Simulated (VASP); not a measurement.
# Si7P (I4/mmm) in VASP: single point with PBE

Aim: the single point of Si7P with PBE.

Program: VASP 6.6.1. These are calculated values, not measurements. Logs are shortened: lines on timing, memory, paths and dates and some standing lists are left out, and cuts for length are marked.

## (1) The cell of the first run

Symmetry: I4/mmm, No. 139, tetragonal system. The conventional cell has a = 5.093 Å, b = 5.093 Å, c = 9.855 Å, α = 90.00°, β = 90.00°, γ = 90.00°. Si (site symmetry 4/mmm) has 6 Si at 2.52 to 2.55 Å within 3.3 Å. Within 3.3 Å of Si (site symmetry mmm) lie 4 Si at 2.46 to 2.55 Å and 2 P at 2.55 Å. Within 3.3 Å of Si (site symmetry -4m2) lie 6 Si at 2.46 to 2.55 Å. Si (site symmetry 4mm) has 1 P at 2.41 Å and 5 Si at 2.52 to 2.55 Å within 3.2 Å. Within 3.2 Å of P (site symmetry 4/mmm) lie 6 Si at 2.41 to 2.55 Å.

The cell was generated, and may not be a known phase.

## (2) Single point, PBE

INCAR reads:

```
  PREC = Accurate
  ENCUT = 500
  EDIFF = 1E-6
  ISMEAR = 0
  SIGMA = 0.2
  LREAL = F
  LASPH = T
  NELM = 120
  ALGO = Normal
  ISIF = 2
  LWAVE = F
  LCHARG = F
  GGA = PE
  NBANDS = 26
  GGA_COMPAT = F
```

KPOINTS reads:

```
Automatic mesh
0
Gamma
  4 4 4
```

POSCAR reads:

```
Si7P
1.0
   -2.5464551476      2.5464551476      4.9277122808
    2.5464551476     -2.5464551476      4.9277122808
    2.5464551476      2.5464551476     -4.9277122808
Si P
7 1
Direct
    0.5000000000      0.5000000000      0.0000000000
    0.5000000000      0.0000000000      0.5000000000
    0.0000000000      0.5000000000      0.5000000000
    0.7500000000      0.2500000000      0.5000000000
    0.2500000000      0.7500000000      0.5000000000
    0.7556284542      0.7556284542      0.0000000000
    0.2443715458      0.2443715458      0.0000000000
    0.0000000000      0.0000000000      0.0000000000
```

Potentials or basis: VASP PAW PBE potentials, release 64 (Si, P).

Run with:

```sh
cat potpaw_PBE.64/Si/POTCAR potpaw_PBE.64/P/POTCAR > POTCAR
mpirun -np 1 vasp_std > vasp.out
```

OUTCAR:

```text
PREC = Accurate
   ENCUT = 500
   EDIFF = 1E-6
   ISMEAR = 0
   LREAL = F
   LASPH = T
   NELM = 120
   ISIF = 2
   GGA = PE

 ion  position               nearest neighbor table
   1  0.500  0.500  0.000-   6 2.52   7 2.52   2 2.55   3 2.55   2 2.55   3 2.55
   2  0.500  0.000  0.500-   4 2.46   5 2.46   1 2.55   8 2.55   1 2.55   8 2.55
   3  0.000  0.500  0.500-   4 2.46   5 2.46   1 2.55   8 2.55   8 2.55   1 2.55
   4  0.750  0.250  0.500-   2 2.46   3 2.46   6 2.55   7 2.55   6 2.55   7 2.55
   5  0.250  0.750  0.500-   2 2.46   3 2.46   6 2.55   7 2.55   6 2.55   7 2.55
   6  0.756  0.756  0.000-   8 2.41   1 2.52   5 2.55   4 2.55   4 2.55   5 2.55
   7  0.244  0.244  0.000-   8 2.41   1 2.52   4 2.55   5 2.55   4 2.55   5 2.55
   8  0.000  0.000  0.000-   6 2.41   7 2.41   2 2.55   3 2.55   3 2.55   2 2.55

  LATTYP: Found a body centered tetragonal cell.
 ALAT       =     5.0929102952
 C/A-ratio  =     1.9351262815

  Lattice vectors:

 A1 = (  -2.5464551476,   2.5464551476,   4.9277122808)
 A2 = (   2.5464551476,  -2.5464551476,   4.9277122808)
 A3 = (   2.5464551476,   2.5464551476,  -4.9277122808)

Analysis of symmetry for initial positions (statically):
=====================================================================
 Subroutine PRICEL returns:
 Original cell was already a primitive cell.

 Routine SETGRP: Setting up the symmetry group for a
 body centered tetragonal supercell.

 Subroutine GETGRP returns: Found 16 space group operations
 (whereof 16 operations were pure point group operations)
 out of a pool of 16 trial point group operations.

The static configuration has the point symmetry D_4h.

Analysis of symmetry for dynamics (positions and initial velocities):
=====================================================================
 Subroutine PRICEL returns:
 Original cell was already a primitive cell.

 Routine SETGRP: Setting up the symmetry group for a
 body centered tetragonal supercell.

 Subroutine GETGRP returns: Found 16 space group operations
 (whereof 16 operations were pure point group operations)
 out of a pool of 16 trial point group operations.

The dynamic configuration has the point symmetry D_4h.

 Subroutine INISYM returns: Found 16 space group operations
 (whereof 16 operations are pure point group operations),
 and found     1 'primitive' translations

[... 100 lines left out ...]
   ISIF   =      2    stress and relaxation
   ISYM   =      2    0-nonsym 1-usesym 2-fastsym
   POTIM  = 0.5000    time-step for ionic-motion
   TEBEG  =    0.0;   TEEND  =   0.0 temperature during run
   PSTRESS=    0.0 pullay stress
   NELECT =      33.0000    total number of electrons
   NUPDOWN=      -1.0000    fix difference up-down
   EMIN   =  10.00;   EMAX   =-10.00  energy-range for DOS
   EFERMI =   0.00;   METHOD = LEGACY
   ISMEAR =     0;   SIGMA  =   0.20  broadening in eV -4-tet -1-fermi 0-gaus
   EFERMI_NEDOS =   21; number of points for ismear=-14 and -15
   IALGO  =     38    algorithm
   IMIX   =      4    mixing-type and parameters
     AMIX     =   0.40;   BMIX     =  1.00
     AMIX_MAG =   1.60;   BMIX_MAG =  1.00
  volume/ion in A,a.u.               =      15.98       107.82
  Fermi-wavevector in a.u.,A,eV,Ry     =   1.042446  1.969938 14.785373  1.086694
  Thomas-Fermi vector in A             =   2.177112
   LORBIT       =      0    0 simple, 1 ext, 2 COOP (PROOUT), +10 PAW based schemes
   GGA     = PE    functional components
   LHFCALC =     F    Hartree Fock is set to
   AEXX    =    0.0000 exact exchange contribution
   IVDW    =     0    specifies the selected vdW correction
   LEPSILON=     F    determine dielectric tensor
   LRPA    =     F    only Hartree local field effects (RPA)
 non-spin polarized calculation
 Gauss-broadening in eV      SIGMA  =   0.20
  energy-cutoff  :      500.00
  volume of cell :      127.81
 maximum number of plane-waves:      3278
 NGX is ok and might be reduce to    48

 number of electron      32.9999999 magnetization

 Free energy of the ion-electron system (eV)
  ---------------------------------------------------
  ext. energy  EPLUGINS =         0.00000000
  ---------------------------------------------------
  free energy    TOTEN  =       -40.95955211 eV

  energy without entropy =      -40.88176923  energy(sigma->0) =      -40.92066067

 E-fermi :   8.3390     XC(G=0): -10.6943

 val. band max:        8.3293308374   @ k =  -0.2500  -0.2500   0.2500
 cond. band min:       8.3436988634   @ k =  -0.2500   0.5000   0.2500
 fundamental gap:      0.0143680260
 Fermi energy:         8.3389609661

 k-point     1 :       0.0000    0.0000    0.0000
  band No.  band energies     occupation
      1      -5.3501      2.00000
      2      -1.1399      2.00000
      3       0.4082      2.00000
      4       0.6888      2.00000
      5       1.0302      2.00000
      6       1.0344      2.00000
[... 366 lines left out ...]
     25      15.8993      0.00000
     26      15.8996      0.00000

------------------------ aborting loop because EDIFF is reached ----------------------------------------

  FORCE on cell =-STRESS in cart. coord.  units (eV):
  Direction    XX          YY          ZZ          XY          YZ          ZX
  --------------------------------------------------------------------------------------
  -------------------------------------------------------------------------------------
  Total        0.0884297      0.0884297      0.0938851      0.0000000     -0.0000000      0.0000000
  in kB        1.1084890      1.1084890      1.1768735      0.0000000     -0.0000000      0.0000000
  external PRESSURE =       1.1312839 kB  Pullay stress =       0.0000000 kB

 VOLUME and BASIS-vectors are now :
 -----------------------------------------------------------------------------
  energy-cutoff  :      500.00
  volume of cell :      127.81
      direct lattice vectors                 reciprocal lattice vectors
    -2.546455148  2.546455148  4.927712281     0.000000000  0.196351387  0.101466963
     2.546455148 -2.546455148  4.927712281     0.196351387  0.000000000  0.101466963
     2.546455148  2.546455148 -4.927712281     0.196351387  0.196351387  0.000000000

 POSITION                                       TOTAL-FORCE (eV/Angst)
 -----------------------------------------------------------------------------------
      0.00000      0.00000      4.92771        -0.000000     -0.000000     -0.000000
      0.00000      2.54646      0.00000        -0.000000     -0.000000      0.000000
      2.54646      0.00000      0.00000        -0.000000     -0.000000     -0.000000
     -0.00000      2.54646      2.46386        -0.000000     -0.000000     -0.000000
      2.54646     -0.00000      2.46386        -0.000000     -0.000000     -0.000000
      0.00000      0.00000      7.44704        -0.000000     -0.000000      0.055095
      0.00000      0.00000      2.40839         0.000000      0.000000     -0.055095
      0.00000      0.00000      0.00000        -0.000000     -0.000000      0.000000
 -----------------------------------------------------------------------------------
    total drift:                               -0.000000     -0.000000      0.000000

  FREE ENERGIE OF THE ION-ELECTRON SYSTEM (eV)
  ---------------------------------------------------
  free  energy   TOTEN  =       -40.9595521119 eV

  energy  without entropy=      -40.8817692341  energy(sigma->0) =      -40.92066067
```

OSZICAR:

```text
N       E                     dE             d eps       ncg     rms          rms(c)
DAV:   1     0.630706332968E+02    0.63071E+02   -0.12447E+04   676   0.102E+03
DAV:   2    -0.361670926670E+02   -0.99238E+02   -0.91280E+02   848   0.152E+02
DAV:   3    -0.409093378214E+02   -0.47422E+01   -0.45613E+01   862   0.289E+01
DAV:   4    -0.409787376149E+02   -0.69400E-01   -0.69132E-01   848   0.408E+00
DAV:   5    -0.409795909722E+02   -0.85336E-03   -0.85313E-03   814   0.435E-01    0.832E+00
DAV:   6    -0.409586886707E+02    0.20902E-01   -0.41921E-02   808   0.819E-01    0.487E+00
DAV:   7    -0.409595808187E+02   -0.89215E-03   -0.41914E-02   770   0.926E-01    0.353E-01
DAV:   8    -0.409593462040E+02    0.23461E-03   -0.48047E-03   790   0.308E-01    0.180E-01
DAV:   9    -0.409595223907E+02   -0.17619E-03   -0.27542E-04   810   0.814E-02    0.770E-02
DAV:  10    -0.409595506448E+02   -0.28254E-04   -0.61414E-05   762   0.349E-02    0.131E-02
DAV:  11    -0.409595524377E+02   -0.17929E-05   -0.38422E-06   812   0.976E-03    0.459E-03
DAV:  12    -0.409595521119E+02    0.32575E-06   -0.33504E-07   422   0.307E-03
   1 F= -.40959552E+02 E0= -.40920661E+02  d E =-.777829E-01
```

stdout:

```text
POSCAR found type information on POSCAR SiP
 POSCAR found :  2 types and       8 ions
 scaLAPACK will be used
 LDA part: xc-table for (Slater+PW92), standard interpolation
 POSCAR, INCAR and KPOINTS ok, starting setup
 FFT: planning ... GRIDC
 FFT: planning ... GRID_SOFT
 FFT: planning ... GRID
 WAVECAR not read
 entering main loop
```

Run time: 55 s. Hardware: 1 thread of Intel Xeon (Emerald Rapids), shared host; peak memory 0.3 GiB.

Results:

- Free energy: -40.9596 eV
- Pressure: 0.1 GPa
- Largest force: 0.055 eV/Å
- Band gap on the k mesh: zero (an odd number of electrons rules out a gap without spin polarisation)

Forces in eV/Å, atoms in the order of the input:
```
Si   0.000  0.000  0.000
Si   0.000  0.000  0.000
Si   0.000  0.000  0.000
Si   0.000  0.000  0.000
Si   0.000  0.000  0.000
Si   0.000  0.000  0.055
Si   0.000  0.000 -0.055
P    0.000  0.000  0.000
```

Levels at points of the mesh, in eV from the Fermi level:
| k point | band 12 | band 13 | band 14 | band 15 | band 16 | band 17 | band 18 | band 19 | band 20 | band 21 |
| --- | --- | --- | --- | --- | --- | --- | --- | --- | --- | --- |
| (0.00, 0.00, 0.00) | -4.15 | -3.20 | -3.20 | -0.28 | 0.48 | 0.48 | 1.48 | 2.64 | 2.74 | 3.52 |
| (0.50, 0.00, 0.00) | -2.86 | -2.81 | -2.52 | -1.20 | -0.76 | 0.37 | 0.81 | 1.73 | 1.97 | 2.79 |
| (0.50, 0.50, 0.00) | -0.39 | -0.39 | 0.46 | 0.66 | 0.73 | 0.83 | 0.87 | 0.88 | 1.05 | 1.12 |
| (0.50, 0.50, 0.50) | -2.90 | -2.68 | -2.44 | -2.04 | -2.04 | -1.72 | -1.72 | -0.56 | -0.39 | 1.57 |

Caveat: an odd number of electrons without spin polarisation forces a metal; a magnetic or distorted state may lie lower.
